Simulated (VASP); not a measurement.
The system is Ni.

```
CELL_PARAMETERS angstrom
0.00000 1.75725 1.75725
1.75725 0.00000 1.75725
1.75725 1.75725 0.00000
ATOMIC_POSITIONS crystal
Ni 0.00000 0.00000 0.00000
```

Base run:

- Program: VASP 6.6.1
- Functional: PBE
- Potentials or basis: VASP PAW PBE potentials, release 64 (Ni)
- Cutoff: 520 eV
- k mesh: 15 × 15 × 15
- Occupations: gaussian, width 1 eV
- Spin: no spin polarisation

Its results: band gap on the k mesh zero (band 5 reaches 9.35 eV, above the bottom of band 6 at 8.39 eV); pressure 4.3 GPa.

**Question.** After a change of settings the same cell gave: band gap on the k mesh zero (band 5 reaches 9.35 eV, above the bottom of band 6 at 8.40 eV); pressure -0.7 GPa. Which change was it?
A. occupations from gaussian, width 1 eV to methfessel-paxton, width 1 eV
B. occupations from gaussian, width 1 eV to gaussian, width 0.6 eV
C. occupations from gaussian, width 1 eV to fermi-dirac, width 0.2 eV; further incar settings from ALGO = Normal; EDIFF = 1e-07; NBANDS = 11 to ALGO = Normal; EDIFF = 1e-06; NBANDS = 11

**Answer.** A.

Caveats: the run has no spin polarisation.

Run times: 12 timed runs behind this (PBE single point) took 6.7 to 34 s of wall time each (median 18 s), on one MPI rank of AMD EPYC 7R13 or Intel Xeon 6975P-C. Launch command: `mpirun -np 1 vasp_std > vasp.out`. The hosts were shared with other jobs.
